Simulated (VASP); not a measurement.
Wanted: the native input for a VASP 6.6.1 run.

| Property | Result |
| --- | --- |
| Task | single point |
| Functional | PBE |
| Potentials or basis | VASP PAW PBE potentials, release 64 (Li_sv, N, O) |
| Cutoff | 520 eV |
| k mesh | 5 × 5 × 1 |
| Occupations | gaussian, width 0.1 eV |
| Spin | collinear spin, ferromagnetic start |
| Starting moments | [0.0, 0.0, 0.0, 0.0, 0.0, 0.0, 0.0, 0.0, 0.0, 0.0, 0.0, 0.0, 1.0, 0.0] μB |
| Dipole correction | yes |
| Further INCAR settings | ALGO = Normal; EDIFF = 1e-06; NBANDS = 40 |

The structure of Li12NO lies in POSCAR:

```
Li12NO
1.0
    5.9451735978      0.0000000000      0.0000000000
   -1.9817245326      5.6051634218      0.0000000000
    0.0000000000      0.0000000000     22.6831262891
Li N O
12 1 1
Direct
    0.2500000000      0.2500000000      0.1763425354
    0.2500000000      0.7500000000      0.1763425354
    0.7500000000      0.2500000000      0.1763425354
    0.7500000000      0.7500000000      0.1763425354
    0.0000000000      0.0000000000      0.2794233694
    0.0000000000      0.5000000000      0.2794233694
    0.5000000000      0.0000000000      0.2794233694
    0.5000000000      0.5000000000      0.2794233694
    0.2500000000      0.2500000000      0.3828011262
    0.2500000000      0.7500000000      0.3828011262
    0.7500000000      0.2500000000      0.3828011262
    0.7500000000      0.7500000000      0.3828011262
    0.9166666667      0.5833333333      0.4890475038
    0.9611548149      0.6278214816      0.5392959775
```

These files were run (other wordings do the same):

INCAR

```
SYSTEM = Li12NO
  PREC = Accurate
  ENCUT = 520
  EDIFF = 1E-6
  ISMEAR = 0
  SIGMA = 0.1
  LREAL = .FALSE.
  LASPH = .TRUE.
  NELM = 150
  ALGO = Normal
  ISIF = 2
  LWAVE = .FALSE.
  LCHARG = .TRUE.
  ISPIN = 2
  MAGMOM = 0 0 0 0 0 0 0 0 0 0 0 0 1 0
  LORBIT = 11
  LDIPOL = .TRUE.
  IDIPOL = 3
  DIPOL = 0.5 0.5 0.313
  GGA = PE
  LVHAR = .TRUE.
  LVACPOTAV = .TRUE.
  NBANDS = 40
  KPAR = 4
```

KPOINTS

```
regular mesh
0
G
  5 5 1
  0 0 0
```

Potentials or basis: VASP PAW PBE potentials, release 64 (Li_sv, N, O).

Command:

```sh
$ cat potpaw_PBE.64/Li_sv/POTCAR potpaw_PBE.64/N/POTCAR potpaw_PBE.64/O/POTCAR > POTCAR
$ mpirun -np 4 vasp_std > vasp.out
```

Results of the run:

```
Largest force                                         : 1.323 eV/Å
Net moment                                            : 0.00 μB per cell
Valence electrons inside the program's atomic spheres : Li 2.07, 2.08, 2.06 (each value once); N 3.66; O 5.05
```

Caveat: the standard files for N, O and F lose accuracy on very short bonds.

Wall time 27 min on 4 MPI ranks on Intel(R) Xeon(R) 6975P-C (Granite Rapids), with other jobs on the host, peak memory 1.6 GiB a rank.
